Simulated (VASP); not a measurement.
A run of VASP 6.6.1:

Contents of INCAR:

```
ALGO     = Normal         # electronic algorithm
EDIFF    = 1E-6           # SCF threshold, eV
ENCUT    = 520            # plane-wave cutoff, eV
GGA      = PE             # functional
ISIF     = 2              # what is computed and relaxed
ISMEAR   = -1             # smearing method
LASPH    = T              # aspherical terms in the spheres
LCHARG   = F              # write CHGCAR
LREAL    = F              # projectors in reciprocal space
LWAVE    = F              # write WAVECAR
NBANDS   = 28             # bands
NELM     = 60             # most SCF steps
PREC     = Accurate       # precision mode
SIGMA    = 0.1            # smearing width, eV
```

KPOINTS

```
k-points
0
Gamma
  11 11 3
```

The input POSCAR:

```
Sr
1.0
    4.3258424501      0.0000000000      0.0000000000
   -2.1629212250      3.7462894546      0.0000000000
    0.0000000000      0.0000000000     14.1569331888
Sr
4
Direct
    0.0000000000      0.0000000000      0.0000000000
    1.0000000000      1.0000000000      0.5000000000
    0.3333333333      0.6666666667      0.2500000000
    0.6666666667      0.3333333333      0.7500000000
```

Potentials or basis: VASP PAW PBE potentials, release 64 (Sr_sv).

Launch:

```sh
$ cat potpaw_PBE.64/Sr_sv/POTCAR > POTCAR
$ mpirun -np 1 vasp_std > vasp.out
```

Hardware: 1 thread of Oxide Virtual Turin-like Processor, on a shared host.

Q: Estimate the wall time of this run.

A: Run time: 3.2 min on 1 thread of Oxide Virtual Turin-like Processor, on a shared host, peak memory 0.37 GiB. Counts: scf iterations 12, k points 32.
